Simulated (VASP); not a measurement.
Write the native input for VASP 6.6.1 that does the following.

```yaml
Task: single point
Functional: PBEsol
Potentials_or_basis: VASP PAW PBE potentials, release 64 (Si, O, H)
Cutoff: 520 eV
k_mesh: 2 × 2 × 1
Occupations: gaussian, width 0.02 eV
Spin: collinear spin
Dipole_correction: no
Further_INCAR_settings: LREAL = Auto; ALGO = Normal; EDIFF = 1e-06; NBANDS = 124
```

The structure of Si12HO24 (a cell with a defect) lies in POSCAR:

```
Si12HO24
1.0
    3.7515500000     -8.0990730000      0.0000000000
    3.7515500000      8.0990730000      0.0000000000
    0.0000000000      0.0000000000     10.4600840000
Si O H
12 24 1
Direct
    0.0103583267      0.4036894239      0.1250644125
    0.4019939653      0.0115613114      0.3750231274
    0.5977507335      0.9909428112      0.1251193113
    0.9896996583      0.5993118422      0.3750253479
    0.4432021705      0.5583472035      0.1250737640
    0.5569289314      0.4444383122      0.3750232364
    0.0103581737      0.4036880153      0.6249860111
    0.4022864306      0.0116027109      0.8750231113
    0.5977503803      0.9909434028      0.6249276659
    0.9896428187      0.5992574199      0.8750245661
    0.4432004467      0.5583463630      0.6249729205
    0.5568872268      0.4444830232      0.8750232985
    0.0001610769      0.5016635940      0.2500105285
    0.4996307211      0.0010055387      0.2500140829
    0.5000961245      0.0012564647      0.0000331490
   -0.0000994531      0.5015200136      0.0000678391
    0.2098801234      0.4367070271      0.1252836552
    0.4350659066      0.2110500944      0.3750227320
    0.5651800101      0.7917234931      0.1250794435
    0.7902731350      0.5663014798      0.3750250248
    0.8315708851      0.1697748788      0.1254180561
    0.1681118630      0.8331825487      0.3750250041
    0.4999785837      0.5013719049      0.0000611256
    0.5000617581      0.5013475443      0.2500100644
   -0.0000992734      0.5015160862      0.7499839153
    0.5000941427      0.0012562678      0.7500128183
    0.4996326150      0.0010081782      0.5000318288
    0.0001611038      0.5016646293      0.5000406991
    0.2098781029      0.4367049433      0.6247656298
    0.4353180147      0.2110940269      0.8750235006
    0.5651776670      0.7917232302      0.6249668365
    0.7903519824      0.5665249375      0.8750238120
    0.8315704316      0.1697743862      0.6246308943
    0.1683958988      0.8330624856      0.8750234899
    0.5000586962      0.5013463731      0.5000352274
    0.4999788830      0.5013708095      0.7499851740
    1.0357323387      1.1666777249      0.8749845260
```

These files were run (other wordings do the same):

INCAR

```
PREC     = Accurate       # precision mode
ENCUT    = 520            # plane-wave cutoff, eV
EDIFF    = 1E-6           # SCF threshold, eV
ISMEAR   = 0              # smearing method
SIGMA    = 0.02           # smearing width, eV
LREAL    = Auto         
LASPH    = T              # aspherical terms in the spheres
NELM     = 200            # most SCF steps
ALGO     = Normal         # electronic algorithm
ISIF     = 2              # what is computed and relaxed
LWAVE    = F              # write WAVECAR
LCHARG   = F              # write CHGCAR
ISPIN    = 2              # spin polarisation
MAGMOM   = 0 0 0 0 0 0 0 0 0 0 0 0 0 0 0 0 0 0 0 0 0 0 0 0 0 0 0 0 0 0 0 0 0 0 0 0 1 # initial moments
LORBIT   = 11             # projections on sites
GGA      = PS             # functional
NBANDS   = 124            # bands
GGA_COMPAT= F            
NCORE    = 4
```

KPOINTS

```
regular mesh
0
Gamma
  2 2 1
```

Potentials or basis: VASP PAW PBE potentials, release 64 (Si, O, H).

The run is started by

```sh
$ cat potpaw_PBE.64/Si/POTCAR potpaw_PBE.64/O/POTCAR potpaw_PBE.64/H/POTCAR > POTCAR
$ mpirun -np 4 vasp_std > vasp.out
```

It gave:

| Item | Value |
| --- | --- |
| Pressure | 1.8 GPa |
| Largest force | 0.035 eV/Å |
| Band gap on the k mesh | 4.86 eV |
| Net moment | 1.00 μB per cell |
| Site moments | Si -0.00, +0.00 (each value once); O +0.00; H +0.37 μB |
| Valence electrons inside the program's atomic spheres | Si 1.65, 1.66 (each value once); O 5.25, 5.24, 5.26 (each value once); H 0.37 |

Caveat: the k points lie up to 0.60 Å⁻¹ apart; the PAW data sets were made with another functional, which shifts forces and pressure a little.

Run time: 7.8 min on 4 MPI ranks on Intel(R) Xeon(R) Platinum 8259CL CPU @ 2.50GHz (Skylake/Cascade Lake) (shared host), peak memory 0.42 GiB a rank.
